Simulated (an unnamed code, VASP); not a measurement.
## Two plane-wave programs on Li

```
Li
1.0
    -3.39473    3.39473    2.35065
     3.39473   -3.39473    2.35065
     3.39473    3.39473   -2.35065
Li
6
Cartesian
  0.0000 0.0000 0.0000
  0.0000 3.3947 1.1753
  3.3947 1.6974 0.5877
  1.6974 3.3947 -0.5877
  1.6974 0.0000 1.7630
  0.0000 1.6974 2.9383
```

Alike in both runs: task relaxation of cell and atoms; functional PBE; k mesh 10 × 10 × 10; occupations gaussian, width 0.1 eV; no spin polarisation.

|  | VASP | unnamed code |
| --- | --- | --- |
| version | VASP 6.6.1 | unnamed code |
| potentials or method | VASP PAW PBE potentials, release 64 (Li_sv) | scalar-relativistic, plane waves, PAW |
| plane-wave cutoff (eV) | 600 | 420 |
| valence electrons in the cell | 18 | 18 |

|  | VASP | unnamed code | unnamed code less VASP |
| --- | --- | --- | --- |
| gap on the k mesh at the Fermi level, each at its own relaxed structure (eV) | none | none | - |
| relaxed volume (Å³/atom) | 19.76 | 21.32 | +1.563 |
| relaxed length of the cell vector where the two differ most in proportion (Å) | 5.361 | 5.652 | +0.2909 |

A gap of «none» marks a metal or a gap that the smearing closes.

Noted on VASP's run: the cutoff is under 1.25 times that of the potentials, so the pressure is a little rough.

Run times:

|  | VASP | unnamed code |
| --- | --- | --- |
| wall time | not given | 177 s |
| run on | 1 core | 1 thread |
| processor | Intel Xeon Platinum 8259CL (Skylake/Cascade Lake) | Arm Neoverse V2 |
| launch command | `mpirun -np 1 vasp_std > vasp.out` | `dft run input.yaml --threads 1 --pin off --max-ram 2560MiB --backend cpu --events-out ev --progress --plain --runs-dir out` |

Each time is that of a single run on a host shared with other jobs, which can slow it. The unnamed code's time covers its whole relaxation, of 20 steps. The unnamed code was a development build.
